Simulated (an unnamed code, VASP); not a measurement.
## Ru: VASP beside the unnamed code

```
CELL_PARAMETERS angstrom
2.69619 0.00620 0.01353
-1.34273 2.32379 0.00390
0.02141 0.01948 4.25968
ATOMIC_POSITIONS crystal
Ru 0.34065 0.67895 0.25183
Ru 0.65935 0.32105 0.74817
```

Change from the starting cell: all atoms moved at random, cell strained at random.

Alike in both runs: task single point; functional PBE; k mesh 16 × 16 × 10; occupations gaussian, width 0.1 eV; no spin polarisation.

|  | VASP | unnamed code |
| --- | --- | --- |
| version | VASP 6.6.1 | unnamed code |
| potentials or method | VASP PAW PBE potentials, release 64 (Ru_pv) | scalar-relativistic, plane waves, PAW |
| plane-wave cutoff (eV) | 520 | 420 |
| valence electrons in the cell | 28 | 32 |

|  | VASP | unnamed code | unnamed code less VASP |
| --- | --- | --- | --- |
| gap on the k mesh at the Fermi level (eV) | none | none | - |
| pressure (GPa) | 10.2 | 10.2 | +0.05 |
| traceless stress, the component that is largest in VASP (GPa) | 2.14 | 2.14 | +0.003 |
| rms of the force components (eV/Å) | 0.273 | 0.273 | -0.0007 |

Atom by atom the forces differ by 0.001 eV/Å (rms over components). A gap of «none» marks a metal or a gap that the smearing closes. The functional is the same, so the differences come from potentials, cutoffs and numerics. VASP's potentials hold 28 valence electrons a cell and the unnamed code's 32, so a difference there can come from the potentials and not from the codes.
